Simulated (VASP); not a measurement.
A run of VASP 6.6.1 is set up as follows.

File INCAR:

```
SYSTEM = HPd12F
PREC = Accurate ; ENCUT = 520
EDIFF = 1E-6 ; ISMEAR = 0
SIGMA = 0.1 ; LREAL = .FALSE.
LASPH = .TRUE. ; NELM = 80
ALGO = Normal ; ISIF = 2
LWAVE = .FALSE. ; LCHARG = .FALSE.
LDIPOL = .TRUE. ; IDIPOL = 3
DIPOL = 0.5 0.5 0.482 ; GGA = PE
IVDW = 12 ; NBANDS = 77
```

KPOINTS

```
regular mesh
0
G
  4 4 1
  0 0 0
```

Contents of POSCAR:

```
HPd12F
1.0
    5.5001966168      0.0000000000      0.0000000000
   -2.7500983084      4.7633099959      0.0000000000
    0.0000000000      0.0000000000     22.7178917320
Pd F H
12 1 1
Direct
    0.3333333333      0.1666666667      0.3521453528
    0.3333333333      0.6666666667      0.3521453528
    0.8333333333      0.1666666667      0.3521453528
    0.8333333333      0.6666666667      0.3521453528
    0.6650054443      0.3327862502      0.4526053570
    0.6647979864      0.8327247895      0.4527620315
    0.1647671970      0.3328867116      0.4526778514
    0.1647009570      0.8329595253      0.4527246149
   -0.0036315131      0.4997779527      0.5531402032
   -0.0039429155     -0.0000655401      0.5534086996
    0.4960911468      0.4995696687      0.5529383849
    0.4967180113      0.0017278029      0.5535410673
    0.4536201618      0.8481330721      0.6710688540
    0.4335091853      0.6942406832      0.6483862885
```

Potentials or basis: VASP PAW PBE potentials, release 64 (Pd, F, H).

Launch:

```sh
$ cat potpaw_PBE.64/Pd/POTCAR potpaw_PBE.64/F/POTCAR potpaw_PBE.64/H/POTCAR > POTCAR
$ mpirun -np 1 vasp_std > vasp.out
```

Task: What does it give for the dispersion energy per atom?

Result: -0.391 eV.

Task: Estimate the largest force.

Result: 0.260 eV/Å.

Task: Predict the band gap on the k mesh.

Result: Zero (bands 64 and 65 overlap by 0.44 eV).

Forces in eV/Å, atoms in the order of the input:
```
Pd  -0.010 -0.003  0.028
Pd  -0.002  0.002  0.022
Pd   0.010 -0.015  0.032
Pd  -0.004 -0.005 -0.015
Pd   0.000  0.002  0.000
Pd   0.002  0.000 -0.003
Pd   0.001  0.001  0.001
Pd  -0.001  0.000 -0.001
Pd   0.001  0.004 -0.015
Pd   0.003  0.006 -0.016
Pd  -0.002  0.000 -0.016
Pd   0.001  0.005 -0.019
F   -0.084  0.202  0.140
H    0.086 -0.201 -0.139
```

Cost: the PBE+D3(BJ) single point behind this (14 atoms in its input) needed 12 min of wall time on one MPI rank of AMD EPYC 9R45 (Zen 5). The host was shared, so the time is rough.
